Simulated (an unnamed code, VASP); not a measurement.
**MnO in VASP and in the unnamed code**

```
Mn O
1.0
     0.00000    2.22938    2.22938
     2.22938    0.00000    2.22938
     2.22938    2.22938    0.00000
Mn O
1 1
Cartesian
  0.0000 0.0000 0.0000
  2.2294 2.2294 2.2294
```

Change from the starting cell: volume scaled by 1.01, crystal datasets.

Alike in both runs: task electric field gradients; functional PBE; k mesh 16 × 16 × 16; occupations fermi-dirac, width 0.05 eV; collinear spin.

```csv
,VASP,unnamed code
version,VASP 6.6.1,unnamed code
potentials or method,"VASP PAW PBE potentials, release 64 (Mn_pv, O), cutoff 520 eV","all-electron PAW with datasets made for the crystal, scalar-relativistic"
```

The unnamed code gave:

- pressure (GPa): -1.2
- net moment per atom (μB): 2.39
- size of the moment on the site where the two differ most (μB): 4.07

Task: Estimate VASP's values.

Result: Pressure (GPa): -1.0; net moment per atom (μB): 2.39; size of the moment on the site where the two differ most (μB): 4.34.

Site moments also hang on the region over which each program counts them. The unnamed code ran all-electron here, and VASP with PAW potentials.

Time and hardware:

|  | VASP | unnamed code |
| --- | --- | --- |
| wall time | not given | 32 s |
| run on | 1 core | 1 thread |
| processor | Intel Xeon Platinum 8488C (Sapphire Rapids) | Intel Xeon Platinum 8488C (Sapphire Rapids) |
| launch command | `mpirun -np 1 vasp_std > vasp.out` | `dft run input.yaml --threads 1 --pin off --max-ram 3072MiB --backend cpu --events-out ev --progress --plain --runs-dir out` |

Each run was timed once on a host shared with other jobs, which can slow it. A time includes anything else that the run computed. The unnamed code was a development build.
